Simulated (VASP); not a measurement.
Runs of VASP 6.6.1 on AcTe. The structure is that of space group Fm-3m (No. 225), or close to it. The cells are those of the table. 

```tsv
level	cell	k mesh	smearing	gap on the mesh (eV)	pressure (GPa)
PBEsol	a = 4.729 Å, angles 60.0°, 2 atoms	8 × 8 × 8	gaussian 0.05 eV	none	-2.1
PBEsol	a = 4.670 Å, angles 60.0°, 2 atoms	8 × 8 × 8	gaussian 0.05 eV	none	-0.1
PBEsol+D3(BJ)	a = 4.668 Å, angles 60.0°, 2 atoms	8 × 8 × 8	gaussian 0.05 eV	none	-2.2
PBEsol	a = 4.699 Å, angles 60.0°, 2 atoms	8 × 8 × 8	gaussian 0.05 eV	none	(b)
PBEsol	a = 4.882 Å, angles 60.0°, 2 atoms	6 × 6 × 6	gaussian 0.05 eV	none	-5.7
PBEsol	a = 4.718 Å, angles 60.0°, 2 atoms	6 × 6 × 6	gaussian 0.05 eV	none	-1.8
PBEsol	a = 4.636 Å, angles 60.0°, 2 atoms	8 × 8 × 8	gaussian 0.05 eV	none	1.3
PBEsol	a = 4.799 Å, angles 60.0°, 2 atoms	6 × 6 × 6	gaussian 0.05 eV	none	-4.0
PBEsol	a = 4.668 Å, angles 60.0°, 2 atoms	8 × 8 × 8	tetrahedron	none	0.0
PBEsol	a = 4.966 Å, angles 60.0°, 2 atoms	6 × 6 × 6	gaussian 0.05 eV	none	-7.0
PBEsol	a = 4.664 Å, angles 60.0°, 2 atoms	6 × 6 × 6	gaussian 0.05 eV	none	0.1
PBEsol	a = 4.605 Å, angles 60.0°, 2 atoms	8 × 8 × 8	gaussian 0.05 eV	none	(a)
```

Alike in all rows: task single point; potentials or basis VASP PAW PBE potentials, release 64 (Ac, Te); no spin polarisation; cutoff (eV) 500.

**Question.** Estimate the missing entries.

**Answer.** (a) 2.7; (b) -1.1.

Caveats: the PAW data sets were made with another functional, which shifts forces and pressure a little; spin-orbit coupling is left out, which moves the levels of the heavy elements; an odd number of electrons without spin polarisation forces a metal; a magnetic or distorted state may lie lower; the cell stands under tension (at least some runs); tetrahedron occupations give inexact forces and stress in metals (at least some runs).

A k mesh can miss the band edges, and the runs leave out spin-orbit coupling on Ac, Te.

A gap of «none» marks levels without a gap at the run's occupations.

Wall times with 2 atoms in the input: PBEsol single point (11 runs), 12 to 21 s each; PBEsol+D3(BJ) single point, 14 s. They ran on one MPI rank of Intel Xeon 6975P-C (Granite Rapids). Launch command: `mpirun -np 1 vasp_std > vasp.out`. This isn't a like-for-like benchmark. The hosts were shared with other jobs.
